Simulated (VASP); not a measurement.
Here is a VASP 6.6.1 calculation.

INCAR

```
SYSTEM = HfC
PREC = Accurate
ENCUT = 520
EDIFF = 1E-6
ISMEAR = 1
SIGMA = 0.05
LREAL = .False.
LASPH = .True.
NELM = 100
ALGO = Normal
ISIF = 2
LWAVE = .False.
LCHARG = .False.
NBANDS = 22
```

File KPOINTS:

```
Automatic mesh
0
Gamma
  12 12 7
  0 0 0
```

The input POSCAR:

```
HfC
1.0
    3.3428660000      0.0167143300      0.0000000000
   -1.6569579650      2.8866498350      0.0000000000
    0.0000000000      0.0000000000      5.2027140000
Hf C
2 2
Direct
    0.6666666667      0.3333333333      0.7500000000
    0.3333333333      0.6666666667      0.2500000000
    0.0000000000      0.0000000000      0.0000000000
    0.0000000000      0.0000000000      0.5000000000
```

Potentials or basis: VASP PAW LDA potentials, release 64 (Hf_pv, C).

Run with:

```console
$ cat potpaw_LDA.64/Hf_pv/POTCAR potpaw_LDA.64/C/POTCAR > POTCAR
$ mpirun -np 1 vasp_std > vasp.out
```

(1) Predict the largest force.

(2) Estimate the band gap on the k mesh.

Results:

(1) 0.005 eV/Å.

(2) zero (bands 14 and 15 overlap by 1.23 eV).

Caveat: the cell stands under tension; spin-orbit coupling is left out, which moves the levels of the heavy elements.

The LDA single point behind this (4 atoms in its input) took 11 min on one MPI rank of AMD EPYC 7R43 (Zen 3). The host was shared with other jobs, which can slow a run.
